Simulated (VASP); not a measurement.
Wanted: the native input for a VASP 6.6.1 run.

| Item | Value |
| --- | --- |
| Task | relaxation of cell and atoms |
| Functional | PBE |
| Potentials or basis | VASP PAW PBE potentials, release 64 (Cu, Sb, Se) |
| Cutoff | 600 eV |
| k mesh | 3 × 3 × 2 |
| Occupations | gaussian, width 0.15 eV |
| Spin | collinear spin |
| Starting moments | [1.0, 0.0, 0.0, 0.0, 0.0, 0.0] μB |
| Dipole correction | no |
| Further INCAR settings | ALGO = Normal; EDIFF = 1e-06; IBRION = 2; EDIFFG = -0.08; NSW = 36; ISIF = 3 |

The structure of CuSbSe4 lies in POSCAR:

```
CuSbSe4
1.0
    4.2521324200      0.0000000000      0.0000000000
    0.0000000000      4.2521324200      0.0000000000
    0.0000000000      0.0000000000      8.3994655300
Cu Sb Se
1 1 4
Direct
    0.0000000000      0.0000000000      0.0333548100
    0.5000000000      0.5000000000      0.2930047500
    0.5000000000      0.0000000000      0.0840187800
    0.0000000000      0.5000000000      0.0840187800
    0.5000000000      0.0000000000      0.5804395800
    0.0000000000      0.5000000000      0.5804395800
```

The cell was generated, and may not be a known phase.

The input as run:

INCAR

```
PREC = Accurate ; ENCUT = 600
EDIFF = 1E-6 ; ISMEAR = 0
SIGMA = 0.15 ; LREAL = False
LASPH = True ; NELM = 150
ALGO = Normal ; ISIF = 3
LWAVE = False ; LCHARG = False
ISPIN = 2 ; MAGMOM = 1 0 0 0 0 0
LORBIT = 11 ; LMAXMIX = 4
GGA = PE ; IBRION = 2
NSW = 36 ; EDIFFG = -0.08
```

KPOINTS

```
Automatic mesh
0
Gamma
  3 3 2
```

Potentials or basis: VASP PAW PBE potentials, release 64 (Cu, Sb, Se).

Command:

```bash
$ cat potpaw_PBE.64/Cu/POTCAR potpaw_PBE.64/Sb/POTCAR potpaw_PBE.64/Se/POTCAR > POTCAR
$ mpirun -np 1 vasp_std > vasp.out
```

Results of the run:

```
Relaxed volume                                        : 26.91 Å³/atom
Relaxed cell                                          : a = 4.533 Å, b = 4.533 Å, c = 7.858 Å, α = 90.00°, β = 90.00°, γ = 90.00°
Space group after relaxing (to 0.1 Å)                 : P4mm (No. 99)
Energy gained by relaxing                             : 205.1 meV/atom
Ionic steps                                           : 14
Pressure after relaxing                               : -0.1 GPa
Largest force after relaxing                          : 0.062 eV/Å
Band gap on the k mesh                                : zero (filled and empty bands overlap)
Net moment                                            : 0.00 μB per cell
Valence electrons inside the program's atomic spheres : Cu 9.97; Sb 2.23; Se 3.81, 3.64 (each value once)
```

Caveat: the k points lie up to 0.46 Å⁻¹ apart in the final cell, too coarse for converged energies and pressures of a metal; spin-orbit coupling is left out, which moves the levels of the heavy elements; the relaxation stopped at a loose force limit of 0.08 eV/Å, so its end isn't a converged minimum.

It took 27 min on 1 thread of AMD EPYC 7R13, on a shared host, peak memory 0.39 GiB.
